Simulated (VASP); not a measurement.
Al3Cu2: single point with PBEsol

Crystal: Al3Cu2.

```
Al Cu
1.0
     4.22154    0.00000    0.00000
    -2.11077    3.65596    0.00000
     0.00000    0.00000    4.92195
Al Cu
3 2
Cartesian
  0.0000 0.0000 0.0000
  0.0000 2.4373 1.7374
  2.1108 1.2187 3.1845
  0.0000 2.4373 4.1675
  2.1108 1.2187 0.7544
```

This cell differs from its parent crystal: biaxial strain in the a-b plane: +3.0 %, then relaxed in part.

```
Program             : VASP 6.6.1
Task                : single point
Functional          : PBEsol
Potentials or basis : VASP PAW PBE potentials, release 64 (Al, Cu_sv_GW)
Cutoff              : 820 eV
k mesh              : 12 × 12 × 8
Occupations         : gaussian, width 0.1 eV
Spin                : no spin polarisation
```

```yaml
Pressure: -4.7 GPa
Largest_force: 0.003 eV/Å
Band_gap_on_the_k_mesh: zero (an odd number of electrons rules out a gap without spin polarisation)
```

Forces on the atoms (eV/Å):
```
Al   0.000  0.000  0.000
Al   0.000  0.000 -0.003
Al   0.000  0.000  0.003
Cu   0.000  0.000 -0.001
Cu   0.000  0.000  0.001
```

Stress tensor (GPa, compression positive):
```
-6.87  0.00  0.00
 0.00 -6.87  0.00
 0.00  0.00 -0.32
```

Levels at points of the mesh, in eV from the Fermi level:
```
           k point  band 21  band 22  band 23  band 24  band 25  band 26
(0.00, 0.00, 0.00)    -3.41    -0.43    -0.43     1.07     1.07     1.86
(0.50, 0.00, 0.00)    -3.13    -2.70    -2.39    -0.51    -0.24     0.42
(0.00, 0.00, 0.50)     1.04     1.04     1.14     1.14     1.79     2.13
(0.50, 0.00, 0.50)    -3.92    -3.36    -1.79    -0.19     0.51     0.60
```

It took 7.5 min on 1 thread of Intel(R) Xeon(R) Platinum 8488C (Sapphire Rapids) (shared host), peak memory 0.7 GiB.

Caveat: the cell differs from its parent crystal (biaxial strain in the a-b plane: +3.0 %, then relaxed in part); the stress differs along the axes, from -7 to -0 GPa; the PAW data sets were made with another functional, which shifts forces and pressure a little.
